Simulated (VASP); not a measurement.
Write the native input for VASP 6.6.1 that does the following.

| Property | Result |
| --- | --- |
| Task | relaxation of the atoms |
| Functional | PBE |
| Potentials or basis | VASP PAW PBE potentials, release 64 (Cd, Pt, C, N) |
| Cutoff | 520 eV |
| k mesh | 5 × 5 × 5 |
| Occupations | fermi-dirac, width 0.05 eV |
| Spin | no spin polarisation |
| Dipole correction | no |
| Further INCAR settings | ALGO = Normal; EDIFF = 1e-07; IBRION = 2; EDIFFG = -0.02; NSW = 80 |

The structure of CdPtC6N6 lies in POSCAR:

```
CdPtC6N6
1.0
    0.0000000000      5.4614000000      5.4614000000
    5.4614000000      0.0000000000      5.4614000000
    5.4614000000      5.4614000000      0.0000000000
Cd Pt C N
1 1 6 6
Direct
    0.5000000000      0.5000000000      0.5000000000
    0.0000000000      0.0000000000      0.0000000000
    0.8137000000      0.1863000000      0.8137000000
    0.8137000000      0.1863000000      0.1863000000
    0.1863000000      0.8137000000      0.1863000000
    0.1863000000      0.8137000000      0.8137000000
    0.8137000000      0.8137000000      0.1863000000
    0.1863000000      0.1863000000      0.8137000000
    0.7145000000      0.2855000000      0.7145000000
    0.7145000000      0.2855000000      0.2855000000
    0.2855000000      0.7145000000      0.2855000000
    0.2855000000      0.7145000000      0.7145000000
    0.7145000000      0.7145000000      0.2855000000
    0.2855000000      0.2855000000      0.7145000000
```

These files were run (other wordings do the same):

INCAR

```
SYSTEM = CdPtC6N6
  PREC = Accurate
  ENCUT = 520
  EDIFF = 1E-7
  ISMEAR = -1
  SIGMA = 0.05
  LREAL = .FALSE.
  LASPH = .TRUE.
  NELM = 60
  ALGO = Normal
  ISIF = 2
  LWAVE = .FALSE.
  LCHARG = .FALSE.
  GGA = PE
  IBRION = 2
  NSW = 80
  EDIFFG = -0.02
  KPAR = 2
```

KPOINTS

```
regular mesh
0
G
  5 5 5
  0 0 0
```

Potentials or basis: VASP PAW PBE potentials, release 64 (Cd, Pt, C, N).

Run with:

```bash
$ cat potpaw_PBE.64/Cd/POTCAR potpaw_PBE.64/Pt/POTCAR potpaw_PBE.64/C/POTCAR potpaw_PBE.64/N/POTCAR > POTCAR
$ mpirun -np 2 vasp_std > vasp.out
```

It gave:

```yaml
Pressure_after_relaxing: 1.9 GPa
Largest_force_after_relaxing: 0.016 eV/Å
Band_gap_on_the_k_mesh: 5.35 eV (least direct gap 5.51 eV)
```

Caveat: spin-orbit coupling is left out, which moves the levels of the heavy elements; an odd mesh through Γ misses points on the zone boundary, where band edges can lie.

It took 15 min on 2 MPI ranks on Intel(R) Xeon(R) Platinum 8259CL CPU @ 2.50GHz (Skylake/Cascade Lake), on a shared host, peak memory 0.65 GiB a rank.
